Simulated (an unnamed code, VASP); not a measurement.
# Co: VASP beside the unnamed code

```
Co
1.0
     2.47056    0.00000    0.00000
    -1.23528    2.13957    0.00000
     0.00000    0.00000    8.08823
Co
4
Direct
  0.66667 0.33333 0.75000
  0.00000 0.00000 0.50000
  0.33333 0.66667 0.25000
  0.00000 0.00000 0.00000
```

Alike in both runs: task relaxation of cell and atoms; functional BLYP; dispersion D4; k mesh 12 × 12 × 4; occupations fermi-dirac, width 0.05 eV; collinear spin.

|  | VASP | unnamed code |
| --- | --- | --- |
| version | VASP 6.6.1 | unnamed code |
| potentials or method | VASP PAW PBE potentials, release 64 (Co) | unnamed-code PAW |
| plane-wave cutoff (eV) | 600 | 420 |
| valence electrons in the cell | 36 | 68 |

|  | VASP | unnamed code | unnamed code less VASP |
| --- | --- | --- | --- |
| net moment per atom (μB) | 1.61 | 1.62 | +0.017 |
| size of the moment on the site where the two differ most (μB) | 1.63 | 1.69 | +0.068 |
| relaxed volume (Å³/atom) | 10.73 | 10.76 | +0.029 |
| relaxed length of the cell vector where the two differ most in proportion (Å) | 8.027 | 8.036 | +0.0086 |

VASP's potentials were made for PBE, not for BLYP. Site moments also hang on the region over which each program counts them. VASP's potentials hold 36 valence electrons a cell and the unnamed code's 68, so a difference there can come from the potentials and not from the codes.

Noted on the unnamed code's run: the plane-wave basis is chosen anew once the cell has moved, so the energies of steps on either side of that aren't comparable.

How long it took:

|  | VASP | unnamed code |
| --- | --- | --- |
| wall time | not given | 20 s |
| run on | 1 core | 2 threads |
| processor | Intel Xeon Platinum 8488C (Sapphire Rapids) | AMD EPYC 9R14 (Zen 4) |
| launch command | `mpirun -np 1 vasp_std > vasp.out` | `dft run input.yaml --threads 2 --pin off --max-ram 5632MiB --backend cpu --events-out ev --progress --plain --runs-dir out` |

Each run was timed once on a shared host, so it is rough. The unnamed code's time covers its whole relaxation, of 5 steps. The unnamed code was a development build.
